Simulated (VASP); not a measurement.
A run of VASP 6.6.1:

File INCAR:

```
  PREC = Accurate
  ENCUT = 520
  EDIFF = 1E-6
  ISMEAR = -1
  SIGMA = 0.08
  LREAL = F
  LASPH = T
  NELM = 60
  ALGO = Normal
  ISIF = 2
  LWAVE = F
  LCHARG = F
  GGA = PS
  NBANDS = 20
```

File KPOINTS:

```
regular mesh
0
Gamma
  12 12 12
```

The input POSCAR:

```
TiTc
1.0
    3.1100000000     -0.0311000000     -0.0311000000
   -0.0311000000      3.1100000000     -0.0311000000
   -0.0311000000     -0.0311000000      3.1100000000
Ti Tc
1 1
Direct
    0.5000000000      0.5000000000      0.5000000000
    0.0000000000      0.0000000000      0.0000000000
```

Potentials or basis: VASP PAW PBE potentials, release 64 (Ti_sv, Tc_pv).

Launch:

```console
$ cat potpaw_PBE.64/Ti_sv/POTCAR potpaw_PBE.64/Tc_pv/POTCAR > POTCAR
$ mpirun -np 1 vasp_std > vasp.out
```

Hardware: 1 thread of Intel Xeon 8481C, with other jobs on the host.

Question: Estimate the wall time of this run.

Answer: Run time: 40 s on 1 thread of Intel Xeon 8481C, with other jobs on the host, peak memory 0.23 GiB. Counts: scf iterations 14, k points 189.
